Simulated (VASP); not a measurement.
A run of VASP 6.6.1 is set up as follows.

File INCAR:

```
ALGO = Normal
EDIFF = 1E-8
ENCUT = 520
GGA = PE
IBRION = 8
ISIF = 2
ISMEAR = -1
LASPH = True
LCHARG = False
LREAL = False
LWAVE = False
NBANDS = 15
NELM = 80
NSW = 1
PREC = Accurate
SIGMA = 0.15
```

KPOINTS

```
k-points
0
Gamma
  16 16 16
```

File POSCAR:

```
TaN
1.0
    0.0000000000      2.1768975425      2.1768975425
    2.1768975425      0.0000000000      2.1768975425
    2.1768975425      2.1768975425      0.0000000000
Ta N
1 1
Direct
    0.5000000000      0.5000000000      0.5000000000
    0.0000000000      0.0000000000      0.0000000000
```

Potentials or basis: VASP PAW PBE potentials, release 64 (Ta_pv, N).

Run with:

```sh
$ cat potpaw_PBE.64/Ta_pv/POTCAR potpaw_PBE.64/N/POTCAR > POTCAR
$ mpirun -np 1 vasp_std > vasp.out
```

Estimate the highest phonon frequency at Γ.

439 cm⁻¹.

Phonon frequencies in cm⁻¹ (negative: imaginary):
```csv
q point,frequencies
"(0.000, 0.000, 0.000)",0 0 0 439 439 439
```

Caveat: the cell stands under pressure or tension, which shifts response properties.

The PBE phonon run behind this took 3.7 min on one MPI rank of virtual AMD Turin. The host was shared with other jobs, which can slow a run.
